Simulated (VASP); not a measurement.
# PbS2 (R-3m) in VASP: single point with PBE

Aim: the single point of PbS2 with PBE.

Program: VASP 6.6.1. These are calculated values, not measurements. Logs are shortened: lines on timing, memory, paths and dates and some standing lists are left out, and cuts for length are marked.

## 1. The cell of the first run

It takes space group R-3m (No. 166, trigonal). The conventional cell has a = 3.820 Å, b = 3.820 Å, c = 17.692 Å, α = 90.00°, β = 90.00°, γ = 120.00°. Within 3.5 Å of Pb (site symmetry -3m) lie 6 S at 2.68 Å. S (site symmetry 3m) has 3 Pb at 2.68 Å within 3.5 Å.

## 2. Single point, PBE

Input file INCAR:

```
SYSTEM = PbS2
  PREC = Accurate
  ENCUT = 520
  EDIFF = 1E-6
  ISMEAR = -1
  SIGMA = 0.02
  LREAL = .False.
  LASPH = .True.
  NELM = 60
  ALGO = Normal
  ISIF = 2
  LWAVE = .False.
  LCHARG = .False.
  GGA = PE
  NBANDS = 20
```

Input file KPOINTS:

```
regular mesh
0
Gamma
  6 6 6
  0 0 0
```

Input file POSCAR:

```
PbS2
1.0
    1.9098773987      1.1026682303      5.8973836042
   -1.9098773987      1.1026682303      5.8973836042
    0.0000000000     -2.2053364605      5.8973836042
Pb S
1 2
Direct
    0.0000000000      0.0000000000      0.0000000000
    0.2472450479      0.2472450479      0.2472450479
    0.7527549521      0.7527549521      0.7527549521
```

Potentials or basis: VASP PAW PBE potentials, release 64 (Pb_d, S).

Launch:

```sh
cat potpaw_PBE.64/Pb_d/POTCAR potpaw_PBE.64/S/POTCAR > POTCAR
mpirun -np 1 vasp_std > vasp.out
```

OUTCAR:

```text
SYSTEM = PbS2
   PREC = Accurate
   ENCUT = 520
   EDIFF = 1E-6
   ISMEAR = -1
   LREAL = .False.
   LASPH = .True.
   NELM = 60
   ISIF = 2
   GGA = PE

 ion  position               nearest neighbor table
   1  0.000  0.000  0.000-   3 2.68   2 2.68   3 2.68   3 2.68   2 2.68   2 2.68
   2  0.247  0.247  0.247-   1 2.68   1 2.68   1 2.68
   3  0.753  0.753  0.753-   1 2.68   1 2.68   1 2.68

  LATTYP: Found a trigonal (rhomboedric) cell.
 ALAT       =     6.2962403289
 COS(alpha) =     0.8159743413

  Lattice vectors:

 A1 = (   1.9098773987,   1.1026682303,   5.8973836042)
 A2 = (  -1.9098773987,   1.1026682303,   5.8973836042)
 A3 = (   0.0000000000,  -2.2053364605,   5.8973836042)

Analysis of symmetry for initial positions (statically):
=====================================================================
 Subroutine PRICEL returns:
 Original cell was already a primitive cell.

 Routine SETGRP: Setting up the symmetry group for a
 trigonal (rhombohedral) supercell.

 Subroutine GETGRP returns: Found 12 space group operations
 (whereof 12 operations were pure point group operations)
 out of a pool of 12 trial point group operations.

The static configuration has the point symmetry D_3d.

Analysis of symmetry for dynamics (positions and initial velocities):
=====================================================================
 Subroutine PRICEL returns:
 Original cell was already a primitive cell.

 Routine SETGRP: Setting up the symmetry group for a
 trigonal (rhombohedral) supercell.

 Subroutine GETGRP returns: Found 12 space group operations
 (whereof 12 operations were pure point group operations)
 out of a pool of 12 trial point group operations.

The dynamic configuration has the point symmetry D_3d.

 Subroutine INISYM returns: Found 12 space group operations
 (whereof 12 operations are pure point group operations),
 and found     1 'primitive' translations

----------------------------------------------------------------------------------------

                                     Primitive cell

  volume of cell :      74.5180

  direct lattice vectors                    reciprocal lattice vectors
     1.909877399  1.102668230  5.897383604     0.261796909  0.151148516  0.056522240
    -1.909877399  1.102668230  5.897383604    -0.261796909  0.151148516  0.056522240
     0.000000000 -2.205336460  5.897383604     0.000000000 -0.302297032  0.056522240
[... 76 lines left out ...]
 SYSTEM =  PbS2
   PREC   = accura    normal or accurate (medium, high low for compatibility)
   ISTART =      0    job   : 0-new  1-cont  2-samecut
   ICHARG =      2    charge: 1-file 2-atom 10-const
   ISPIN  =      1    spin polarized calculation?
   LNONCOLLINEAR =      F non collinear calculations
   LSORBIT =      F    spin-orbit coupling
   LASPH  =      T    aspherical Exc in radial PAW
   ENCUT  =  520.0 eV  38.22 Ry    6.18 a.u.  11.71 11.71 11.71*2*pi/ulx,y,z
   NELM   =     60;   NELMIN=  2; NELMDL= -5     # of ELM steps
   EDIFF  = 0.1E-05   stopping-criterion for ELM
   LREAL  =      F    real-space projection
   EDIFFG = 0.1E-04   stopping-criterion for IOM
   NSW    =      0    number of steps for IOM
   IBRION =     -1    ionic relax: 0-MD 1-quasi-New 2-CG
   NFREE  =      0    steps in history (QN), initial steepest desc. (CG)
   ISIF   =      2    stress and relaxation
   ISYM   =      2    0-nonsym 1-usesym 2-fastsym
   POTIM  = 0.5000    time-step for ionic-motion
   TEBEG  =    0.0;   TEEND  =   0.0 temperature during run
   PSTRESS=    0.0 pullay stress
   NELECT =      26.0000    total number of electrons
   NUPDOWN=      -1.0000    fix difference up-down
   EMIN   =  10.00;   EMAX   =-10.00  energy-range for DOS
   EFERMI =   0.00;   METHOD = LEGACY
   ISMEAR =    -1;   SIGMA  =   0.02  broadening in eV -4-tet -1-fermi 0-gaus
   EFERMI_NEDOS =   21; number of points for ismear=-14 and -15
   IALGO  =     38    algorithm
   IMIX   =      4    mixing-type and parameters
     AMIX     =   0.40;   BMIX     =  1.00
     AMIX_MAG =   1.60;   BMIX_MAG =  1.00
  volume/ion in A,a.u.               =      24.84       167.62
  Fermi-wavevector in a.u.,A,eV,Ry     =   1.152512  2.177933 18.072413  1.328285
  Thomas-Fermi vector in A             =   2.289163
   LORBIT       =      0    0 simple, 1 ext, 2 COOP (PROOUT), +10 PAW based schemes
   GGA     = PE    functional components
   LHFCALC =     F    Hartree Fock is set to
   AEXX    =    0.0000 exact exchange contribution
   IVDW    =     0    specifies the selected vdW correction
   LEPSILON=     F    determine dielectric tensor
   LRPA    =     F    only Hartree local field effects (RPA)
 non-spin polarized calculation
  energy-cutoff  :      520.00
  volume of cell :       74.52
 maximum number of plane-waves:      2028
   NGX = 23   NGY = 23   NGZ = 23

 number of electron      25.9999998 magnetization

 Free energy of the ion-electron system (eV)
  ---------------------------------------------------
  ext. energy  EPLUGINS =         0.00000000
  ---------------------------------------------------
  free energy    TOTEN  =       -11.60992723 eV

  energy without entropy =      -11.60948872  energy(sigma->0) =      -11.60970798

 E-fermi :   4.1319     XC(G=0):  -9.3758

 val. band max:        4.0745949541   @ k =  -0.1667   0.1667   0.0000
 cond. band min:       4.1736410387   @ k =   0.5000   0.5000   0.0000
 fundamental gap:      0.0990460847
 Fermi energy:         4.1318990594

 k-point     1 :       0.0000    0.0000    0.0000
  band No.  band energies     occupation
      1     -12.3276      2.00000
      2     -12.3276      2.00000
      3     -12.2728      2.00000
      4     -12.2093      2.00000
      5     -12.2093      2.00000
      6      -9.5382      2.00000
[... 541 lines left out ...]
     19      13.1383      0.00000
     20      14.8612      0.00000

 [... further k-points ...]
[... 5 lines left out ...]
  --------------------------------------------------------------------------------------
  -------------------------------------------------------------------------------------
  Total        1.3242920      1.3242920      1.1867024      0.0000000      0.0000000     -0.0000000
  in kB       28.4730092     28.4730092     25.5147561      0.0000000      0.0000000     -0.0000000
  external PRESSURE =      27.4869248 kB  Pullay stress =       0.0000000 kB

 VOLUME and BASIS-vectors are now :
 -----------------------------------------------------------------------------
  energy-cutoff  :      520.00
  volume of cell :       74.52
      direct lattice vectors                 reciprocal lattice vectors
     1.909877399  1.102668230  5.897383604     0.261796909  0.151148516  0.056522240
    -1.909877399  1.102668230  5.897383604    -0.261796909  0.151148516  0.056522240
     0.000000000 -2.205336460  5.897383604     0.000000000 -0.302297032  0.056522240

 POSITION                                       TOTAL-FORCE (eV/Angst)
 -----------------------------------------------------------------------------------
      0.00000      0.00000      0.00000         0.000000      0.000000     -0.000000
      0.00000      0.00000      4.37430        -0.000000     -0.000000     -0.182409
      0.00000      0.00000     13.31785        -0.000000      0.000000      0.182409
 -----------------------------------------------------------------------------------
    total drift:                               -0.000000     -0.000000      0.000000

  FREE ENERGIE OF THE ION-ELECTRON SYSTEM (eV)
  ---------------------------------------------------
  free  energy   TOTEN  =       -11.6099272299 eV

  energy  without entropy=      -11.6094887205  energy(sigma->0) =      -11.60970798
```

Run time: 45 s. Hardware: 1 thread of Intel Xeon 6975P-C (Granite Rapids), shared host; peak memory 0.32 GiB.

Results:

* Free energy: -11.6099 eV
* Pressure: 2.7 GPa
* Largest force: 0.182 eV/Å
* Band gap on the k mesh: 0.10 eV, indirect (least direct gap 0.28 eV)

Forces in eV/Å, atoms in the order of the input:
```
Pb   0.000  0.000  0.000
S    0.000  0.000 -0.182
S    0.000  0.000  0.182
```

Caveat: spin-orbit coupling is left out, which moves the levels of the heavy elements. A k mesh can miss the band edges.
